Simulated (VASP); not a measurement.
# InAs in VASP: single point with PBE+D3(BJ)

Aim: the single point of InAs with PBE+D3(BJ).

Everything below comes from runs of VASP 6.6.1. Logs are shortened: lines on timing, memory, paths and dates and some standing lists are left out, and cuts for length are marked.

## 1. The cell of the first run

The cell holds a slab with vacuum, 4 atoms: a = 4.335 Å, b = 4.335 Å, c = 18.839 Å, α = 90.00°, β = 90.00°, γ = 120.00°.

## 2. Single point, PBE+D3(BJ)

The input, INCAR:

```
PREC = Accurate
ENCUT = 400
EDIFF = 1E-6
ISMEAR = 0
SIGMA = 0.05
LREAL = False
LASPH = True
NELM = 120
ALGO = Normal
ISIF = 2
LWAVE = False
LCHARG = False
LDIPOL = True
IDIPOL = 3
DIPOL = 0.5 0.5 0.354
GGA = PE
IVDW = 12
NBANDS = 26
GGA_COMPAT = False
NELMDL = -8
```

The input, KPOINTS:

```
Automatic mesh
0
Gamma
  6 6 1
```

The input, POSCAR:

```
InAs
1.0
    4.3353545871      0.0000000000      0.0000000000
   -2.1676772936      3.7545272069      0.0000000000
    0.0000000000      0.0000000000     18.8390631830
In As
2 2
Direct
    0.3333333333      0.6666666667      0.2783080298
    0.0000000000      1.0000000000      0.4680995254
    0.6666666667      0.3333333333      0.2388653807
    0.3333333333      0.6666666667      0.4301592967
```

Potentials or basis: VASP PAW PBE potentials, release 64 (In_d, As).

Command:

```bash
$ cat potpaw_PBE.64/In_d/POTCAR potpaw_PBE.64/As/POTCAR > POTCAR
$ mpirun -np 1 vasp_std > vasp.out
```

OUTCAR:

```text
PREC = Accurate
   ENCUT = 400
   EDIFF = 1E-6
   ISMEAR = 0
   LREAL = False
   LASPH = True
   NELM = 120
   ISIF = 2
   GGA = PE
   IVDW = 12
   NELMDL = -8
 IVDW          = 12

 ion  position               nearest neighbor table
   1  0.333  0.667  0.278-   3 2.61   3 2.61   3 2.61   4 2.86
   2  0.000  0.000  0.468-   4 2.60   4 2.60   4 2.60
   3  0.667  0.333  0.239-   1 2.61   1 2.61   1 2.61
   4  0.333  0.667  0.430-   2 2.60   2 2.60   2 2.60   1 2.86

  LATTYP: Found a hexagonal cell.
 ALAT       =     4.3353545871
 C/A-ratio  =     4.3454492140

  Lattice vectors:

 A1 = (   4.3353545871,   0.0000000000,   0.0000000000)
 A2 = (  -2.1676772936,   3.7545272069,   0.0000000000)
 A3 = (   0.0000000000,   0.0000000000,  18.8390631830)

Analysis of symmetry for initial positions (statically):
=====================================================================
 Subroutine PRICEL returns:
 Original cell was already a primitive cell.

 Routine SETGRP: Setting up the symmetry group for a
 hexagonal supercell.

 Subroutine GETGRP returns: Found  6 space group operations
 (whereof  6 operations were pure point group operations)
 out of a pool of 24 trial point group operations.

The static configuration has the point symmetry C_3v.

Analysis of symmetry for dynamics (positions and initial velocities):
=====================================================================
 Subroutine PRICEL returns:
 Original cell was already a primitive cell.

 Routine SETGRP: Setting up the symmetry group for a
 hexagonal supercell.

 Subroutine GETGRP returns: Found  6 space group operations
 (whereof  6 operations were pure point group operations)
 out of a pool of 24 trial point group operations.

The dynamic configuration has the point symmetry C_3v.

 Subroutine INISYM returns: Found  6 space group operations
 (whereof  6 operations are pure point group operations),
 and found     1 'primitive' translations

----------------------------------------------------------------------------------------

                                     Primitive cell

  volume of cell :     306.6473

  direct lattice vectors                    reciprocal lattice vectors
     4.335354587  0.000000000  0.000000000     0.230661640  0.133172560  0.000000000
    -2.167677294  3.754527207  0.000000000     0.000000000  0.266345120  0.000000000
[... 75 lines left out ...]
   IBRION =     -1    ionic relax: 0-MD 1-quasi-New 2-CG
   NFREE  =      0    steps in history (QN), initial steepest desc. (CG)
   ISIF   =      2    stress and relaxation
   ISYM   =      2    0-nonsym 1-usesym 2-fastsym
   POTIM  = 0.5000    time-step for ionic-motion
   TEBEG  =    0.0;   TEEND  =   0.0 temperature during run
   PSTRESS=    0.0 pullay stress
   NELECT =      36.0000    total number of electrons
   NUPDOWN=      -1.0000    fix difference up-down
   EMIN   =  10.00;   EMAX   =-10.00  energy-range for DOS
   EFERMI =   0.00;   METHOD = LEGACY
   ISMEAR =     0;   SIGMA  =   0.05  broadening in eV -4-tet -1-fermi 0-gaus
   EFERMI_NEDOS =   21; number of points for ismear=-14 and -15
   IALGO  =     38    algorithm
   IMIX   =      4    mixing-type and parameters
     AMIX     =   0.40;   BMIX     =  1.00
     AMIX_MAG =   1.60;   BMIX_MAG =  1.00
  volume/ion in A,a.u.               =      76.66       517.34
  Fermi-wavevector in a.u.,A,eV,Ry     =   0.801609  1.514821  8.742791  0.642577
  Thomas-Fermi vector in A             =   1.909129
   LORBIT       =      0    0 simple, 1 ext, 2 COOP (PROOUT), +10 PAW based schemes
   GGA     = PE    functional components
   LHFCALC =     F    Hartree Fock is set to
   AEXX    =    0.0000 exact exchange contribution
   IVDW    =    12    specifies the selected vdW correction
   LEPSILON=     F    determine dielectric tensor
   LRPA    =     F    only Hartree local field effects (RPA)
 non-spin polarized calculation
 Gauss-broadening in eV      SIGMA  =   0.05
  energy-cutoff  :      400.00
  volume of cell :      306.65
 maximum number of plane-waves:      5613
   NGX = 15   NGY = 15   NGZ = 61

 number of electron      36.0000008 magnetization

 dipolmoment           0.000000      0.000000     -0.186772 electrons x Angstroem

 Free energy of the ion-electron system (eV)
  ---------------------------------------------------
  ext. energy  EPLUGINS =         0.00000000
  ---------------------------------------------------
  free energy    TOTEN  =       -14.08123251 eV

  energy without entropy =      -14.08102561  energy(sigma->0) =      -14.08112906

 E-fermi :  -1.0473     XC(G=0):  -4.0366

 val. band max:       -1.1290052400   @ k =   0.0000   0.0000   0.0000
 cond. band min:      -0.9752800706   @ k =   0.0000   0.0000   0.0000
 fundamental gap:      0.1537251695
 Fermi energy:        -1.0472964441

 k-point     1 :       0.0000    0.0000    0.0000
  band No.  band energies     occupation
      1     -16.3455      2.00000
      2     -16.2441      2.00000
      3     -16.2441      2.00000
      4     -16.1579      2.00000
      5     -16.1579      2.00000
      6     -15.2549      2.00000
[... 192 lines left out ...]
     25       4.7695      0.00000
     26       4.8814      0.00000

------------------------ aborting loop because EDIFF is reached ----------------------------------------

 vacuum level on the upper side and lower side of the slab       (xc-potential included)        -1.063         0.864

 Edisp (eV)   -0.83669

 E8    (eV) :    -0.4037

  FORCE on cell =-STRESS in cart. coord.  units (eV):
  Direction    XX          YY          ZZ          XY          YZ          ZX
  --------------------------------------------------------------------------------------
  -------------------------------------------------------------------------------------
  Total       0.44940     0.44940    -0.02207    -0.00000    -0.00000     0.00000
  in kB       2.34802     2.34802    -0.11529    -0.00000    -0.00000     0.00000
  external pressure =        1.53 kB  Pullay stress =        0.00 kB

 VOLUME and BASIS-vectors are now :
 -----------------------------------------------------------------------------
  energy-cutoff  :      400.00
  volume of cell :      306.65
      direct lattice vectors                 reciprocal lattice vectors
     4.335354587  0.000000000  0.000000000     0.230661640  0.133172560  0.000000000
    -2.167677294  3.754527207  0.000000000     0.000000000  0.266345120  0.000000000
     0.000000000  0.000000000 18.839063183     0.000000000  0.000000000  0.053081196

 POSITION                                       TOTAL-FORCE (eV/Angst)
 -----------------------------------------------------------------------------------
     -0.00000      2.50302      5.24306         0.000000     -0.000000      0.002830
      0.00000      0.00000      8.81856        -0.000000      0.000000      0.008927
      2.16768      1.25151      4.50000        -0.000000      0.000000     -0.005620
     -0.00000      2.50302      8.10380         0.000000     -0.000000     -0.006136
 -----------------------------------------------------------------------------------
    total drift:                               -0.000000     -0.000000     -0.000384

  FREE ENERGIE OF THE ION-ELECTRON SYSTEM (eV)
  ---------------------------------------------------
  free  energy   TOTEN  =       -14.9179186591 eV

  energy  without entropy=      -14.9177117559  energy(sigma->0) =      -14.91781521

 vacuum level on the upper side and lower side of the slab         2.208         4.221
```

stdout:

```text
POSCAR found type information on POSCAR InAs
 POSCAR found :  2 types and       4 ions
 scaLAPACK will be used
 LDA part: xc-table for (Slater+PW92), standard interpolation
 POSCAR, INCAR and KPOINTS ok, starting setup
 FFT: planning ... GRIDC
 FFT: planning ... GRID_SOFT
 FFT: planning ... GRID
 WAVECAR not read
 entering main loop
```

It took 47 s on 1 thread of Intel Xeon (Emerald Rapids), shared host; peak memory 0.31 GiB.

Results:

* Free energy: -14.9179 eV
* Largest force: 0.009 eV/Å
* Band gap on the k mesh: 0.15 eV
* Dispersion energy per atom: -0.209 eV

Forces in eV/Å, atoms in the order of the input:
```
In   0.000  0.000  0.003
In   0.000  0.000  0.009
As   0.000  0.000 -0.006
As   0.000  0.000 -0.006
```

Levels at points of the mesh, in eV from the valence-band top:
```
           k point  band 15  band 16  band 17  band 18  band 19  band 20  band 21  band 22
(0.00, 0.00, 0.00)    -1.32    -1.32     0.00     0.00     0.15     0.84     1.83     3.63
(0.50, 0.00, 0.00)    -2.53    -2.33    -1.20    -0.80     0.62     1.39     2.31     3.23
```

Caveat: semilocal functionals underestimate gaps, and a narrow one can read as zero; spin-orbit coupling is left out, which moves the levels of the heavy elements.
